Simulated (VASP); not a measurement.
# MgSi4N2 (C2/m) in VASP: single point with PBE

Aim: the single point of MgSi4N2 with PBE.

All numbers are computed with VASP 6.6.1; they aren't measurements. Logs are shortened: lines on timing, memory, paths and dates and some standing lists are left out, and cuts for length are marked.

### 1 The cell of the first run

The structure is monoclinic, space group C2/m (No. 12). Conventional cell: a = 4.699 Å, b = 8.548 Å, c = 4.932 Å, α = 90.00°, β = 96.41°, γ = 90.00°. Mg (site symmetry 2/m) has 4 N at 2.35 to 2.47 Å and 10 Si at 2.57 to 3.00 Å within 3.1 Å. Within 2.3 Å of Si (site symmetry 2) lie 1 N at 1.70 Å. Within 2.3 Å of Si (site symmetry 2) lie 1 N at 1.70 Å. N (site symmetry 2/m) has 2 Si at 1.70 Å within 2.3 Å. Within 2.4 Å of N (site symmetry 2/m) lie 2 Si at 1.70 Å and 2 Mg at 2.35 Å.

The cell was generated, and may not be a known phase.

### 2 Single point, PBE

Contents of INCAR:

```
SYSTEM = MgSi4N2
PREC = Accurate
ENCUT = 600
EDIFF = 1E-6
ISMEAR = 0
SIGMA = 0.2
LREAL = .False.
LASPH = .True.
NELM = 120
ALGO = Normal
ISIF = 2
LWAVE = .False.
LCHARG = .False.
GGA = PE
NBANDS = 23
GGA_COMPAT = .False.
```

Contents of KPOINTS:

```
regular mesh
0
Gamma
  4 4 3
  0 0 0
```

Contents of POSCAR:

```
MgSi4N2
1.0
    2.3337375351     -4.2741375738      0.2722442958
    2.3337375351      4.2741375738      0.2722442958
   -1.1145854410      0.0000000000      4.8047561224
Mg Si N
1 4 2
Direct
    0.5000000000      0.5000000000      0.0000000000
    0.3008213904      0.6991786096      0.5000000000
    0.6991786096      0.3008213904      0.5000000000
    0.8005655690      0.1994344310      0.0000000000
    0.1994344310      0.8005655690      0.0000000000
    0.5000000000      0.5000000000      0.5000000000
    0.0000000000      0.0000000000      0.0000000000
```

Potentials or basis: VASP PAW PBE potentials, release 64 (Mg, Si, N).

Launch:

```console
$ cat potpaw_PBE.64/Mg/POTCAR potpaw_PBE.64/Si/POTCAR potpaw_PBE.64/N/POTCAR > POTCAR
$ mpirun -np 1 vasp_std > vasp.out
```

OUTCAR:

```text
SYSTEM = MgSi4N2
   PREC = Accurate
   ENCUT = 600
   EDIFF = 1E-6
   ISMEAR = 0
   LREAL = .False.
   LASPH = .True.
   NELM = 120
   ISIF = 2
   GGA = PE

 ion  position               nearest neighbor table
   1  0.500  0.500  0.000-   7 2.35   7 2.35   6 2.47   6 2.47   4 2.57   5 2.57   5 2.90   5 2.90
                             4 2.90   4 2.90   2 3.00   3 3.00   2 3.00   3 3.00
   2  0.301  0.699  0.500-   6 1.70   3 2.51   3 2.51   5 2.61   5 2.61   1 3.00   1 3.00
   3  0.699  0.301  0.500-   6 1.70   2 2.51   2 2.51   4 2.61   4 2.61   1 3.00   1 3.00
   4  0.801  0.199  0.000-   7 1.70   5 2.50   5 2.50   1 2.57   3 2.61   3 2.61   1 2.90   1 2.90

   5  0.199  0.801  0.000-   7 1.70   4 2.50   4 2.50   1 2.57   2 2.61   2 2.61   1 2.90   1 2.90

   6  0.500  0.500  0.500-   2 1.70   3 1.70   1 2.47   1 2.47
   7  0.000  0.000  0.000-   4 1.70   5 1.70   1 2.35   1 2.35

  LATTYP: Found a base centered monoclinic cell.
 ALAT       =     4.6991266590
 B/A-ratio  =     1.8191199701
 C/A-ratio  =     1.0496291729
 COS(beta)  =    -0.1115799115

  Lattice vectors:

 A1 = (   2.3337375351,  -4.2741375738,   0.2722442958)
 A2 = (   2.3337375351,   4.2741375738,   0.2722442958)
 A3 = (  -1.1145854410,   0.0000000000,   4.8047561224)

Analysis of symmetry for initial positions (statically):
=====================================================================
 Subroutine PRICEL returns:
 Original cell was already a primitive cell.

 Routine SETGRP: Setting up the symmetry group for a
 base centered monoclinic supercell.

 Subroutine GETGRP returns: Found  4 space group operations
 (whereof  4 operations were pure point group operations)
 out of a pool of  4 trial point group operations.

The static configuration has the point symmetry C_2h.

Analysis of symmetry for dynamics (positions and initial velocities):
=====================================================================
 Subroutine PRICEL returns:
 Original cell was already a primitive cell.

 Routine SETGRP: Setting up the symmetry group for a
 base centered monoclinic supercell.

 Subroutine GETGRP returns: Found  4 space group operations
 (whereof  4 operations were pure point group operations)
 out of a pool of  4 trial point group operations.

The dynamic configuration has the point symmetry C_2h.

 Subroutine INISYM returns: Found  4 space group operations
 (whereof  4 operations are pure point group operations),
 and found     1 'primitive' translations

----------------------------------------------------------------------------------------

                                     Primitive cell

  volume of cell :      98.4460

  direct lattice vectors                    reciprocal lattice vectors
     2.333737535 -4.274137574  0.272244296     0.208603516 -0.116982664  0.048390894
     2.333737535  4.274137574  0.272244296     0.208603516  0.116982664  0.048390894
    -1.114585441  0.000000000  4.804756122    -0.023639542  0.000000000  0.202643315

  length of vectors
     4.877366076  4.877366076  4.932340428     0.244012396  0.244012396  0.204017502

  position of ions in fractional coordinates (direct lattice)
     0.500000000  0.500000000  1.000000000
     0.300821390  0.699178610  0.500000000
     0.699178610  0.300821390  0.500000000
     0.800565569  0.199434431  1.000000000
     0.199434431  0.800565569  1.000000000
     0.500000000  0.500000000  0.500000000
     0.000000000  0.000000000  0.000000000

  ion indices of the primitive-cell ions
   primitive index   ion index
                 1           1
                 2           2
                 3           3
                 4           4
                 5           5
                 6           6
                 7           7

----------------------------------------------------------------------------------------

 KPOINTS: regular mesh

Automatic generation of k-mesh.
 Grid dimensions read from file:
 generate k-points for:    4    4    3

 Generating k-lattice:

  Cartesian coordinates                     Fractional coordinates (reciprocal lattice)
     0.052150879 -0.029245666  0.012097723     0.250000000  0.000000000  0.000000000
     0.052150879  0.029245666  0.012097723     0.000000000  0.250000000  0.000000000
    -0.007879847  0.000000000  0.067547772    -0.000000000 -0.000000000  0.333333333

  Length of vectors
     0.061003099  0.061003099  0.068005834

  Shift w.r.t. Gamma in fractional coordinates (k-lattice)
     0.000000000  0.000000000  0.000000000

 Subroutine IBZKPT returns following result:
 ===========================================

 Found     17 irreducible k-points:

 Following reciprocal coordinates:
            Coordinates               Weight
  0.000000  0.000000  0.000000      1.000000
  0.250000 -0.000000 -0.000000      4.000000
  0.500000 -0.000000 -0.000000      2.000000
  0.250000  0.250000 -0.000000      2.000000
  0.500000  0.250000 -0.000000      4.000000
 -0.250000  0.250000  0.000000      2.000000
[... 9 lines left out ...]
 -0.250000  0.500000  0.333333      4.000000
 -0.250000 -0.250000  0.333333      2.000000
   k-points           NKPTS =     17   k-points in BZ     NKDIM =     17   number of bands    NBANDS=     23
   number of dos      NEDOS =    301   number of ions     NIONS =      7
   total plane-waves  NPLWV =  64000
   dimension x,y,z NGX =    40 NGY =   40 NGZ =   40
   dimension x,y,z NGXF=    80 NGYF=   80 NGZF=   80
   ions per type =               1   4   2
   NGX,Y,Z   is equivalent  to a cutoff of  13.63, 13.63, 13.48 a.u.
   NGXF,Y,Z  is equivalent  to a cutoff of  27.27, 27.27, 26.96 a.u.
 SYSTEM =  MgSi4N2
   PREC   = accura    normal or accurate (medium, high low for compatibility)
   ISTART =      0    job   : 0-new  1-cont  2-samecut
   ICHARG =      2    charge: 1-file 2-atom 10-const
   ISPIN  =      1    spin polarized calculation?
   LNONCOLLINEAR =      F non collinear calculations
   LSORBIT =      F    spin-orbit coupling
   LASPH  =      T    aspherical Exc in radial PAW
   ENCUT  =  600.0 eV  44.10 Ry    6.64 a.u.   9.74  9.74  9.85*2*pi/ulx,y,z
   NELM   =    120;   NELMIN=  2; NELMDL= -5     # of ELM steps
   EDIFF  = 0.1E-05   stopping-criterion for ELM
   LREAL  =      F    real-space projection
   EDIFFG = 0.1E-04   stopping-criterion for IOM
   NSW    =      0    number of steps for IOM
   IBRION =     -1    ionic relax: 0-MD 1-quasi-New 2-CG
   NFREE  =      0    steps in history (QN), initial steepest desc. (CG)
   ISIF   =      2    stress and relaxation
   ISYM   =      2    0-nonsym 1-usesym 2-fastsym
   POTIM  = 0.5000    time-step for ionic-motion
   TEBEG  =    0.0;   TEEND  =   0.0 temperature during run
   PSTRESS=    0.0 pullay stress
   NELECT =      28.0000    total number of electrons
   NUPDOWN=      -1.0000    fix difference up-down
   EMIN   =  10.00;   EMAX   =-10.00  energy-range for DOS
   EFERMI =   0.00;   METHOD = LEGACY
   ISMEAR =     0;   SIGMA  =   0.20  broadening in eV -4-tet -1-fermi 0-gaus
   EFERMI_NEDOS =   21; number of points for ismear=-14 and -15
   IALGO  =     38    algorithm
   IMIX   =      4    mixing-type and parameters
     AMIX     =   0.40;   BMIX     =  1.00
     AMIX_MAG =   1.60;   BMIX_MAG =  1.00
  volume/ion in A,a.u.               =      14.06        94.91
  Fermi-wavevector in a.u.,A,eV,Ry     =   1.076617  2.034512 15.770584  1.159105
  Thomas-Fermi vector in A             =   2.212507
   LORBIT       =      0    0 simple, 1 ext, 2 COOP (PROOUT), +10 PAW based schemes
   GGA     = PE    functional components
   LHFCALC =     F    Hartree Fock is set to
   AEXX    =    0.0000 exact exchange contribution
   IVDW    =     0    specifies the selected vdW correction
   LEPSILON=     F    determine dielectric tensor
   LRPA    =     F    only Hartree local field effects (RPA)
 non-spin polarized calculation
 Gauss-broadening in eV      SIGMA  =   0.20
  energy-cutoff  :      600.00
  volume of cell :       98.45
 maximum number of plane-waves:      3297
 NGX is ok and might be reduce to    40

 number of electron      27.9999998 magnetization

 Free energy of the ion-electron system (eV)
  ---------------------------------------------------
  ext. energy  EPLUGINS =         0.00000000
  ---------------------------------------------------
  free energy    TOTEN  =       -40.30798312 eV

  energy without entropy =      -40.27701732  energy(sigma->0) =      -40.29250022

 E-fermi :   6.8838     XC(G=0): -10.2429

 val. band max:        6.6956433751   @ k =  -0.2500   0.0000   0.3333
 cond. band min:       6.9107726977   @ k =  -0.2500   0.5000   0.3333
 fundamental gap:      0.2151293226
 Fermi energy:         6.8837664381

 k-point     1 :       0.0000    0.0000    0.0000
  band No.  band energies     occupation
      1      -9.7894      2.00000
      2      -8.7148      2.00000
      3      -3.1084      2.00000
      4      -1.8358      2.00000
      5      -1.5613      2.00000
      6       0.1827      2.00000
[... 15 lines left out ...]
     22      13.7698      0.00000
     23      13.8364      0.00000

 k-point     2 :       0.2500   -0.0000   -0.0000
  band No.  band energies     occupation
      1      -9.5963      2.00000
      2      -8.7781      2.00000
      3      -3.5308      2.00000
      4      -2.5236      2.00000
      5      -0.9847      2.00000
      6       0.5657      2.00000
[... 15 lines left out ...]
     22      13.3553      0.00000
     23      13.7777      0.00000

 k-point     3 :       0.5000   -0.0000   -0.0000
  band No.  band energies     occupation
      1      -9.3095      2.00000
      2      -8.9287      2.00000
      3      -3.6130      2.00000
      4      -3.3919      2.00000
      5      -0.0934      2.00000
      6       0.1698      2.00000
[... 15 lines left out ...]
     22      13.1103      0.00000
     23      14.1595      0.00000
[... 313 lines left out ...]
 k-point    16 :      -0.2500    0.5000    0.3333
  band No.  band energies     occupation
      1      -9.2662      2.00000
      2      -8.8407      2.00000
      3      -4.3390      2.00000
      4      -3.1271      2.00000
      5      -0.8282      2.00000
      6       0.6342      2.00000
[... 15 lines left out ...]
     22      13.4136      0.00000
     23      13.9980      0.00000

 k-point    17 :      -0.2500   -0.2500    0.3333
  band No.  band energies     occupation
      1      -9.3439      2.00000
      2      -8.8233      2.00000
      3      -3.4367      2.00000
      4      -2.5843      2.00000
      5      -2.1657      2.00000
      6      -0.3641      2.00000
[... 15 lines left out ...]
     22      12.1708      0.00000
     23      13.6230      0.00000

------------------------ aborting loop because EDIFF is reached ----------------------------------------

  FORCE on cell =-STRESS in cart. coord.  units (eV):
  Direction    XX          YY          ZZ          XY          YZ          ZX
  --------------------------------------------------------------------------------------
  -------------------------------------------------------------------------------------
  Total       -0.1366513     -0.0307204     -0.1718743      0.0000000      0.0000000      0.0141910
  in kB       -2.2239559     -0.4999651     -2.7971993      0.0000000      0.0000000      0.2309534
  external PRESSURE =      -1.8403734 kB  Pullay stress =       0.0000000 kB

 VOLUME and BASIS-vectors are now :
 -----------------------------------------------------------------------------
  energy-cutoff  :      600.00
  volume of cell :       98.45
      direct lattice vectors                 reciprocal lattice vectors
     2.333737535 -4.274137574  0.272244296     0.208603516 -0.116982664  0.048390894
     2.333737535  4.274137574  0.272244296     0.208603516  0.116982664  0.048390894
    -1.114585441  0.000000000  4.804756122    -0.023639542  0.000000000  0.202643315

 POSITION                                       TOTAL-FORCE (eV/Angst)
 -----------------------------------------------------------------------------------
      2.33374      0.00000      0.27224        -0.000000     -0.000000     -0.000000
      1.77644      1.70263      2.67462         0.000000      0.005217      0.000000
      1.77644     -1.70263      2.67462        -0.000000     -0.005217      0.000000
      2.33374     -2.56932      0.27224         0.000000      0.003454     -0.000000
      2.33374      2.56932      0.27224         0.000000     -0.003454     -0.000000
      1.77644      0.00000      2.67462        -0.000000      0.000000     -0.000000
      0.00000      0.00000      0.00000        -0.000000     -0.000000     -0.000000
 -----------------------------------------------------------------------------------
    total drift:                                0.000000      0.000000      0.000000

  FREE ENERGIE OF THE ION-ELECTRON SYSTEM (eV)
  ---------------------------------------------------
  free  energy   TOTEN  =       -40.3079831162 eV

  energy  without entropy=      -40.2770173207  energy(sigma->0) =      -40.29250022
```

Run time: 64 s. Hardware: 1 thread of Intel Xeon 8481C, shared host; peak memory 0.25 GiB.

Results:

- Free energy: -40.3080 eV
- Pressure: -0.2 GPa
- Largest force: 0.005 eV/Å
- Band gap on the k mesh: zero (bands 14 and 15 overlap by 2.25 eV)

Forces on the atoms (eV/Å):
```
Mg   0.000  0.000  0.000
Si   0.000  0.005  0.000
Si   0.000 -0.005  0.000
Si   0.000  0.003  0.000
Si   0.000 -0.003  0.000
N    0.000  0.000  0.000
N    0.000  0.000  0.000
```

Levels at points of the mesh, in eV from the Fermi level:
| k point | band 12 | band 13 | band 14 | band 15 | band 16 | band 17 |
| --- | --- | --- | --- | --- | --- | --- |
| (0.00, 0.00, 0.00) | -2.36 | -1.92 | -1.44 | 0.12 | 0.49 | 2.47 |
| (0.50, 0.00, 0.00) | -2.13 | -1.81 | -1.56 | 1.48 | 1.67 | 2.65 |
| (0.50, 0.50, 0.00) | -2.90 | -1.47 | -1.42 | 0.40 | 1.35 | 2.14 |

Caveat: the k points lie up to 0.43 Å⁻¹ apart, too coarse for converged energies and pressures of a metal.

The gap in the log of VASP goes by the Fermi energy; the results here count the filled bands.